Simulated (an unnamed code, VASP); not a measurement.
## Ge in VASP and in the unnamed code

```
Ge
1.0
     0.00000    2.85706    2.82877
     2.85706    0.00000    2.82877
     2.85706    2.85706    0.00000
Ge
2
Direct
  0.50000 0.50000 0.50000
  0.75000 0.75000 0.75000
```

Change from the starting cell: equal xx and yy strain of +1 %.

Alike in both runs: task single point; functional PBEsol; k mesh 11 × 11 × 11; occupations fermi-dirac, width 0.05 eV; no spin polarisation.

|  | VASP | unnamed code |
| --- | --- | --- |
| version | VASP 6.6.1 | unnamed code |
| potentials or method | VASP PAW PBE potentials, release 64 (Ge_d), cutoff 520 eV | all-electron LAPW, scalar-relativistic |

```tsv
	VASP	unnamed code	unnamed code less VASP
pressure (GPa)	-0.8	-0.7	+0.09
traceless stress, the component that is largest in VASP (GPa)	0.45	0.45	+0.001
```

VASP's potentials were made for PBE, not for PBEsol. The unnamed code ran all-electron here, and VASP with PAW potentials.

Run times:

- unnamed code: 30 s of wall time on 1 thread of an Intel Xeon Platinum 8488C (Sapphire Rapids), started by `dft run input.yaml --threads 1 --pin off --max-ram 3072MiB --backend cpu --events-out ev --progress --plain --runs-dir out`.

Each run was timed once on a host shared with other jobs, which can slow it. A run may also have computed things that aren't shown. The unnamed code was a development build.
